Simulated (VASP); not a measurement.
Input of a VASP 6.6.1 run:

File POSCAR:

```
CoOF6
1.0
    5.2827090000      0.0000000000      0.0000000000
   -2.6413550000      4.5749650000      0.0000000000
   -2.6413550000      1.5249880000      4.5043840000
Co O F
1 1 6
Direct
    0.0000000000      0.0000000000      0.0000000000
    0.5000000000      0.5000000000      0.5000000000
    0.1680000000      0.2490000000      0.2520000000
    0.7510000000      0.6670000000      0.2520000000
    0.3330000000      0.8320000000      0.2520000000
    0.8320000000      0.7510000000      0.7480000000
    0.2490000000      0.3330000000      0.7480000000
    0.6670000000      0.1680000000      0.7480000000
```

File INCAR.step1:

```
ALGO = Normal
EDIFF = 1E-4
ENCUT = 520
GGA = PE
ISMEAR = 0
LASPH = True
LCHARG = False
LREAL = False
LWAVE = True
NBANDS = 38
NELM = 60
PREC = Accurate
SIGMA = 0.0118
```

INCAR.step2

```
ALGO = Normal
EDIFF = 1E-7
ENCUT = 520
ISIF = 2
ISMEAR = 0
ISTART = 1
LASPH = True
LCHARG = False
LMIXTAU = True
LREAL = False
LWAVE = False
METAGGA = R2SCAN
NBANDS = 38
NELM = 60
PREC = Accurate
SIGMA = 0.0118
```

Contents of KPOINTS:

```
k-points
0
Gamma
  4 4 4
```

Potentials or basis: VASP PAW PBE potentials, release 64 (Co, O, F).

Launch:

```console
$ cat potpaw_PBE.64/Co/POTCAR potpaw_PBE.64/O/POTCAR potpaw_PBE.64/F/POTCAR > POTCAR
$ cp INCAR.step1 INCAR
$ mpirun -np 1 vasp_std > vasp.out
$ cp INCAR.step2 INCAR
$ mpirun -np 1 vasp_std > vasp.out
```

Q: What does it give for the band gap on the k mesh?

A: Zero (an odd number of electrons rules out a gap without spin polarisation).

Q: Predict the largest force.

A: 1.290 eV/Å.

Q: Estimate the pressure.

A: -14.1 GPa.

Stress tensor (GPa, compression positive):
```
-13.64   0.00   0.00
  0.00 -13.64   0.00
  0.00   0.00 -15.09
```

Caveat: the k points lie up to 0.36 Å⁻¹ apart, too coarse for converged energies and pressures of a metal; the PAW data sets were made with another functional, which shifts forces and pressure a little; an odd number of electrons without spin polarisation forces a metal; a magnetic or distorted state may lie lower; the run has no spin polarisation; semilocal functionals often make such compounds metallic where correlation or magnetic order opens a gap, which also shifts bond lengths. With open d or f shells a metallic result of r2SCAN can be an artefact of self-interaction; +U or a hybrid may open a gap.

The r2SCAN single point behind this (8 atoms in its input) took 4.6 min (wall time) on one MPI rank of Intel Xeon Platinum 8259CL (Skylake/Cascade Lake). The host was shared with other jobs, which can slow a run.
